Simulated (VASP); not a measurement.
# AlN (P6_3mc) in VASP: notebook, part 2 of 2

VASP 6.6.1. The steps go on from the part before.

## 3. Relaxation of cell and atoms, PBEsol, target pressure 20 GPa, at which the enthalpy is minimised

This run uses another cell than the first one, of 9.61 Å³/atom.

Input file INCAR:

```
SYSTEM = AlN
ALGO = Normal ; EDIFF = 1E-7
EDIFFG = -0.004 ; ENCUT = 600
GGA = PS ; GGA_COMPAT = .False.
IBRION = 2 ; ISIF = 3
ISMEAR = 0 ; LASPH = .True.
LCHARG = .False. ; LREAL = .False.
LWAVE = .False. ; NELM = 120
NELMIN = 4 ; NSW = 70
PREC = Accurate ; PSTRESS = 200.0
SIGMA = 0.02
```

Input file KPOINTS:

```
k-points
0
Gamma
  18 18 10
  0 0 0
```

Input file POSCAR:

```
AlN
1.0
    3.0346629885      0.0000000000      0.0000000000
   -1.5173314943      2.6280952400      0.0000000000
    0.0000000000      0.0000000000      4.8192454921
Al N
2 2
Direct
    0.3333333333      0.6666666667     -0.0021519640
    0.6666666667      0.3333333333      0.4978480360
    0.3333333333      0.6666666667      0.3821519640
    0.6666666667      0.3333333333      0.8821519640
```

Potentials or basis: VASP PAW PBE potentials, release 64 (Al, N).

Run with:

```bash
> cat potpaw_PBE.64/Al/POTCAR potpaw_PBE.64/N/POTCAR > POTCAR
> mpirun -np 1 vasp_std > vasp.out
```

OUTCAR:

```text
SYSTEM = AlN
   EDIFF = 1E-7
   EDIFFG = -0.004
   ENCUT = 600
   GGA = PS
   IBRION = 2
   ISIF = 3
   ISMEAR = 0
   LASPH = .True.
   LREAL = .False.
   NELM = 120
   NELMIN = 4
   NSW = 70
   PREC = Accurate
   PSTRESS = 200.0

 ion  position               nearest neighbor table
   1  0.333  0.667  0.998-   4 1.84   4 1.84   4 1.84   3 1.85   2 2.98   2 2.98   2 2.98   2 2.98
                             2 2.98   2 2.98
   2  0.667  0.333  0.498-   3 1.84   3 1.84   3 1.84   4 1.85   1 2.98   1 2.98   1 2.98   1 2.98
                             1 2.98   1 2.98
   3  0.333  0.667  0.382-   2 1.84   2 1.84   2 1.84   1 1.85
   4  0.667  0.333  0.882-   1 1.84   1 1.84   1 1.84   2 1.85

  LATTYP: Found a hexagonal cell.
 ALAT       =     3.0346629885
 C/A-ratio  =     1.5880661248

  Lattice vectors:

 A1 = (   3.0346629885,   0.0000000000,   0.0000000000)
 A2 = (  -1.5173314943,   2.6280952400,   0.0000000000)
 A3 = (   0.0000000000,   0.0000000000,   4.8192454921)

Analysis of symmetry for initial positions (statically):
=====================================================================
 Subroutine PRICEL returns:
 Original cell was already a primitive cell.

 Routine SETGRP: Setting up the symmetry group for a
 hexagonal supercell.

 Subroutine GETGRP returns: Found 12 space group operations
 (whereof  6 operations were pure point group operations)
 out of a pool of 24 trial point group operations.

The static configuration has the point symmetry C_3v.
 The point group associated with its full space group is C_6v.

Analysis of symmetry for dynamics (positions and initial velocities):
=====================================================================
 Subroutine PRICEL returns:
 Original cell was already a primitive cell.

 Routine SETGRP: Setting up the symmetry group for a
 hexagonal supercell.

 Subroutine GETGRP returns: Found 12 space group operations
 (whereof  6 operations were pure point group operations)
[... 141 lines left out ...]
  energy-cutoff  :      600.00
  volume of cell :       38.44
 maximum number of plane-waves:      1304
   NGX = 13   NGY = 13   NGZ = 19

 number of electron      16.0000000 magnetization

 Free energy of the ion-electron system (eV)
  ---------------------------------------------------
  ext. energy  EPLUGINS =         0.00000000
  ---------------------------------------------------
  free energy    TOTEN  =       -31.11369872 eV

  energy without entropy =      -31.11369872  energy(sigma->0) =      -31.11369872

 E-fermi :   7.1300     XC(G=0): -11.4758

 val. band max:        6.9643912833   @ k =   0.0000   0.0000   0.0000
 cond. band min:      11.7793190711   @ k =   0.0000   0.0000   0.0000
 fundamental gap:      4.8149277878
 Fermi energy:         7.1299748930

 k-point     1 :       0.0000    0.0000    0.0000
  band No.  band energies     occupation
      1      -8.7969      2.00000
      2      -6.3034      2.00000
      3       0.4811      2.00000
      4       5.9313      2.00000
      5       5.9313      2.00000
      6       6.6273      2.00000
      7       6.6273      2.00000
      8       6.9644      2.00000
      9      11.7793      0.00000
     10      14.1289      0.00000
     11      18.1568      0.00000
     12      18.4489      0.00000
[... 331 lines left out ...]
 k-point    24 :       0.3889    0.1111    0.0000
  band No.  band energies     occupation
      1      -6.6214      2.00000
      2      -5.7161      2.00000
      3       1.3053      2.00000
      4       2.6973      2.00000
      5       3.2289      2.00000
      6       4.1964      2.00000
      7       5.1522      2.00000
      8       5.7441      2.00000
      9      12.7652      0.00000
     10      13.5782      0.00000
     11      15.9528      0.00000
     12      17.5475      0.00000

 [... further k-points ...]

------------------------ aborting loop because EDIFF is reached ----------------------------------------

  FORCE on cell =-STRESS in cart. coord.  units (eV):
  Direction    XX          YY          ZZ          XY          YZ          ZX
  --------------------------------------------------------------------------------------
  -------------------------------------------------------------------------------------
  Total        4.8040126      4.8040126      4.8019660     -0.0000000      0.0000000      0.0000000
  in kB      200.2553379    200.2553379    200.1700254     -0.0000000      0.0000000      0.0000000
  external PRESSURE =       0.2269004 kB  Pullay stress =     200.0000000 kB

 VOLUME and BASIS-vectors are now :
 -----------------------------------------------------------------------------
  energy-cutoff  :      600.00
  volume of cell :       38.44
      direct lattice vectors                 reciprocal lattice vectors
     3.034662989  0.000000000  0.000000000     0.329525883  0.190251857  0.000000000
    -1.517331494  2.628095240  0.000000000     0.000000000  0.380503714  0.000000000
     0.000000000  0.000000000  4.819245492     0.000000000  0.000000000  0.207501361

 POSITION                                       TOTAL-FORCE (eV/Angst)
 -----------------------------------------------------------------------------------
     -0.00000      1.75206      4.80887        -0.000000      0.000000     -0.000709
      1.51733      0.87603      2.39925         0.000000     -0.000000     -0.000709
     -0.00000      1.75206      1.84168         0.000000     -0.000000      0.000709
      1.51733      0.87603      4.25131        -0.000000      0.000000      0.000709
 -----------------------------------------------------------------------------------
    total drift:                               -0.000000      0.000000      0.000277

  FREE ENERGIE OF THE ION-ELECTRON SYSTEM (eV)
  ---------------------------------------------------
  free  energy   TOTEN  =       -31.1136987173 eV

  energy  without entropy=      -31.1136987173  energy(sigma->0) =      -31.11369872

  enthalpy is  TOTEN    =       -26.3158115469 eV   P V=        4.7978871704

 reached required accuracy - stopping structural energy minimisation
```

CONTCAR:

```text
AlN
   1.00000000000000
     3.0346629885000000    0.0000000000000000    0.0000000000000000
    -1.5173314943000000    2.6280952399999999    0.0000000000000000
     0.0000000000000000    0.0000000000000000    4.8192454921000003
  Al              N
     2     2
Direct
     0.3333333332999970    0.6666666667000030    0.9978480360000006
     0.6666666667000030    0.3333333332999970    0.4978480360000006
     0.3333333332999970    0.6666666667000030    0.3821519640000020
     0.6666666667000030    0.3333333332999970    0.8821519640000020

  0.00000000E+00  0.00000000E+00  0.00000000E+00
  0.00000000E+00  0.00000000E+00  0.00000000E+00
  0.00000000E+00  0.00000000E+00  0.00000000E+00
  0.00000000E+00  0.00000000E+00  0.00000000E+00
```

It took 56 s on 1 thread of Oxide Virtual Turin-like, shared host; peak memory 0.21 GiB.

Results:

```yaml
Free_energy: -31.1137 eV
Pressure_after_relaxing: 20.0 GPa
Band_gap_on_the_k_mesh: 4.81 eV
```

Final structure:
```
CELL_PARAMETERS angstrom
3.03466 0.00000 0.00000
-1.51733 2.62810 0.00000
0.00000 0.00000 4.81925
ATOMIC_POSITIONS crystal
Al 0.33333 0.66667 0.99785
Al 0.66667 0.33333 0.49785
N 0.33333 0.66667 0.38215
N 0.66667 0.33333 0.88215
```

Caveat: the cell is relaxed towards a set pressure, so the run minimises the enthalpy, not the energy; the PAW data sets were made with another functional, which shifts forces and pressure a little.

## 4. Relaxation of cell and atoms, PBEsol, target pressure 12 GPa, at which the enthalpy is minimised

This run uses another cell than the first one, of 9.61 Å³/atom.

Input file INCAR:

```
SYSTEM = AlN
PREC = Accurate ; ENCUT = 600
EDIFF = 1E-7 ; ISMEAR = 0
SIGMA = 0.02 ; LREAL = .False.
LASPH = .True. ; NELM = 120
ALGO = Normal ; ISIF = 3
LWAVE = .False. ; LCHARG = .False.
GGA = PS ; IBRION = 2
NSW = 70 ; EDIFFG = -0.004
PSTRESS = 120.0 ; GGA_COMPAT = .False.
NELMIN = 4
```

Input file KPOINTS:

```
Automatic mesh
0
Gamma
  18 18 10
  0 0 0
```

POSCAR is that of step 3.

Potentials or basis: VASP PAW PBE potentials, release 64 (Al, N).

Run with:

```bash
> cat potpaw_PBE.64/Al/POTCAR potpaw_PBE.64/N/POTCAR > POTCAR
> mpirun -np 1 vasp_std > vasp.out
```

OUTCAR:

```text
SYSTEM = AlN
   PREC = Accurate
   ENCUT = 600
   EDIFF = 1E-7
   ISMEAR = 0
   LREAL = .False.
   LASPH = .True.
   NELM = 120
   ISIF = 3
   GGA = PS
   IBRION = 2
   NSW = 70
   EDIFFG = -0.004
   PSTRESS = 120.0
   NELMIN = 4

 ion  position               nearest neighbor table
   1  0.333  0.667  0.998-   4 1.84   4 1.84   4 1.84   3 1.85   2 2.98   2 2.98   2 2.98   2 2.98
                             2 2.98   2 2.98
   2  0.667  0.333  0.498-   3 1.84   3 1.84   3 1.84   4 1.85   1 2.98   1 2.98   1 2.98   1 2.98
                             1 2.98   1 2.98
   3  0.333  0.667  0.382-   2 1.84   2 1.84   2 1.84   1 1.85
   4  0.667  0.333  0.882-   1 1.84   1 1.84   1 1.84   2 1.85

  LATTYP: Found a hexagonal cell.
 ALAT       =     3.0346629885
 C/A-ratio  =     1.5880661248

  Lattice vectors:

 A1 = (   3.0346629885,   0.0000000000,   0.0000000000)
 A2 = (  -1.5173314943,   2.6280952400,   0.0000000000)
 A3 = (   0.0000000000,   0.0000000000,   4.8192454921)

Analysis of symmetry for initial positions (statically):
=====================================================================
 Subroutine PRICEL returns:
 Original cell was already a primitive cell.

 Routine SETGRP: Setting up the symmetry group for a
 hexagonal supercell.

 Subroutine GETGRP returns: Found 12 space group operations
 (whereof  6 operations were pure point group operations)
 out of a pool of 24 trial point group operations.

The static configuration has the point symmetry C_3v.
 The point group associated with its full space group is C_6v.

Analysis of symmetry for dynamics (positions and initial velocities):
=====================================================================
 Subroutine PRICEL returns:
 Original cell was already a primitive cell.

 Routine SETGRP: Setting up the symmetry group for a
 hexagonal supercell.

 Subroutine GETGRP returns: Found 12 space group operations
 (whereof  6 operations were pure point group operations)
 out of a pool of 24 trial point group operations.

The dynamic configuration has the point symmetry C_3v.
 The point group associated with its full space group is C_6v.

[... 143 lines left out ...]
 number of electron      16.0000000 magnetization

 Free energy of the ion-electron system (eV)
  ---------------------------------------------------
  ext. energy  EPLUGINS =         0.00000000
  ---------------------------------------------------
  free energy    TOTEN  =       -31.11369872 eV

  energy without entropy =      -31.11369872  energy(sigma->0) =      -31.11369872

------------------------ aborting loop because EDIFF is reached ----------------------------------------

  FORCE on cell =-STRESS in cart. coord.  units (eV):
  Direction    XX          YY          ZZ          XY          YZ          ZX
  --------------------------------------------------------------------------------------
  -------------------------------------------------------------------------------------
  Total        4.8040126      4.8040126      4.8019660     -0.0000000      0.0000000      0.0000000
  in kB      200.2553379    200.2553379    200.1700254     -0.0000000      0.0000000      0.0000000
  external PRESSURE =      80.2269004 kB  Pullay stress =     120.0000000 kB
[... 267 lines left out ...]
--------------------------------------- Ionic step        8  -------------------------------------------

 number of electron      15.9999997 magnetization

 Free energy of the ion-electron system (eV)
  ---------------------------------------------------
  ext. energy  EPLUGINS =         0.00000000
  ---------------------------------------------------
  free energy    TOTEN  =       -31.23319118 eV

  energy without entropy =      -31.23319118  energy(sigma->0) =      -31.23319118

 E-fermi :   6.6953     XC(G=0): -11.3379

 val. band max:        6.6206642336   @ k =   0.0000   0.0000   0.0000
 cond. band min:      11.1806125368   @ k =   0.0000   0.0000   0.0000
 fundamental gap:      4.5599483032
 Fermi energy:         6.6953079617

 k-point     1 :       0.0000    0.0000    0.0000
  band No.  band energies     occupation
      1      -8.9140      2.00000
      2      -6.5404      2.00000
      3       0.3005      2.00000
      4       5.6526      2.00000
      5       5.6526      2.00000
      6       6.3319      2.00000
      7       6.3319      2.00000
      8       6.6207      2.00000
      9      11.1806      0.00000
     10      13.5665      0.00000
     11      17.5552      0.00000
     12      17.9465      0.00000
[... 331 lines left out ...]
 k-point    24 :       0.3889    0.1111    0.0000
  band No.  band energies     occupation
      1      -6.8215      2.00000
      2      -5.9616      2.00000
      3       1.1080      2.00000
      4       2.4431      2.00000
      5       2.9896      2.00000
      6       3.9440      2.00000
      7       4.8686      2.00000
      8       5.4465      2.00000
      9      12.3733      0.00000
     10      13.1604      0.00000
     11      15.3841      0.00000
     12      17.0103      0.00000

 [... further k-points ...]

------------------------ aborting loop because EDIFF is reached ----------------------------------------

  FORCE on cell =-STRESS in cart. coord.  units (eV):
  Direction    XX          YY          ZZ          XY          YZ          ZX
  --------------------------------------------------------------------------------------
  -------------------------------------------------------------------------------------
  Total        2.9686865      2.9686865      2.9629779     -0.0000000      0.0000000      0.0000000
  in kB      119.9921714    119.9921714    119.7614339     -0.0000000      0.0000000      0.0000000
  external PRESSURE =      -0.0847411 kB  Pullay stress =     120.0000000 kB
[... 23 lines left out ...]
  energy  without entropy=      -31.2331911826  energy(sigma->0) =      -31.23319118

  enthalpy is  TOTEN    =       -28.2643109956 eV   P V=        2.9688801869

 reached required accuracy - stopping structural energy minimisation
```

It took 4.6 min on 1 thread of Oxide Virtual Turin-like, shared host; peak memory 0.22 GiB.

What came out:

```yaml
Free_energy: -31.2332 eV
Relaxed_volume: 9.91 Å³/atom
Relaxed_cell: a = 3.063 Å, b = 3.063 Å, c = 4.880 Å, α = 90.00°, β = 90.00°, γ = 120.00°
Space_group_after_relaxing_to_0.1_Å: P6_3mc (No. 186)
Energy_change_on_relaxing_the_run_minimises_the_enthalpy: -29.9 meV/atom
Ionic_steps: 8
Pressure_after_relaxing: 12.0 GPa
Band_gap_on_the_k_mesh: 4.56 eV
```

The path:
```
step  energy change (eV)  largest force (eV/Å)  pressure (GPa)  volume (Å³)
   1              0.0000                0.0007           20.02        38.44
   2             -0.1902                0.0403            3.17        41.17
   3             -0.1190                0.0185           11.94        39.64
   4             -0.1172                0.0182           12.10        39.61
   5             -0.1177                0.0203           12.10        39.62
   6             -0.1181                0.0225           12.09        39.62
   7             -0.1211                0.0250           11.86        39.66
   8             -0.1195                0.0018           11.99        39.64
```

Final structure:
```cif
data_structure
_symmetry_space_group_name_H-M 'P 1'
_symmetry_Int_Tables_number 1
_cell_length_a 3.0626
_cell_length_b 3.0626
_cell_length_c 4.8799
_cell_angle_alpha 90.000
_cell_angle_beta 90.000
_cell_angle_gamma 120.000
_cell_volume 39.64
loop_
_atom_site_label
_atom_site_type_symbol
_atom_site_fract_x
_atom_site_fract_y
_atom_site_fract_z
_atom_site_occupancy
Al1 Al 0.33333 0.66667 0.99834 1
Al2 Al 0.66667 0.33333 0.49834 1
N1 N 0.33333 0.66667 0.38166 1
N2 N 0.66667 0.33333 0.88166 1
```

Levels at points of the mesh, in eV from the valence-band top:
```
           k point  band 5  band 6  band 7  band 8  band 9  band 10  band 11  band 12
(0.00, 0.00, 0.00)   -0.97   -0.29   -0.29    0.00    4.56     6.95    10.93    11.33
(0.50, 0.00, 0.00)   -3.54   -2.25   -1.91   -0.76    5.79     5.80     8.50    10.51
(0.00, 0.00, 0.50)   -0.64   -0.64   -0.64   -0.64    6.79     6.79    10.63    10.63
(0.50, 0.00, 0.50)   -1.59   -1.59   -1.44   -1.44    5.33     5.33     9.41     9.41
```

Caveat: the cell is relaxed towards a set pressure, so the run minimises the enthalpy, not the energy; the PAW data sets were made with another functional, which shifts forces and pressure a little.

## 5. The runs side by side

| cell | gap on the mesh (eV) | pressure (GPa) |
| --- | --- | --- |
| relaxed to 40 GPa from a = 3.005, b = 3.005, c = 4.748 Å, angles 90.0, 90.0, 120.0°, 4 atoms, atomic positions A | 4.88 | 40.0 |
| relaxed to 20 GPa from a = 3.035, b = 3.035, c = 4.819 Å, angles 90.0, 90.0, 120.0°, 4 atoms, atomic positions B | 4.81 | 20.0 |
| relaxed to 12 GPa from a = 3.035, b = 3.035, c = 4.819 Å, angles 90.0, 90.0, 120.0°, 4 atoms, atomic positions B | 4.56 | 12.0 |

Alike in all rows: task relaxation of cell and atoms; level PBEsol; potentials or basis VASP PAW PBE potentials, release 64 (Al, N); no spin polarisation; k mesh 18 × 18 × 10; cutoff (eV) 600; smearing gaussian 0.02 eV.

Caveats: the cell is relaxed towards a set pressure, so the run minimises the enthalpy, not the energy; the PAW data sets were made with another functional, which shifts forces and pressure a little.

Absolute energies hang on the potentials; compare differences alone.
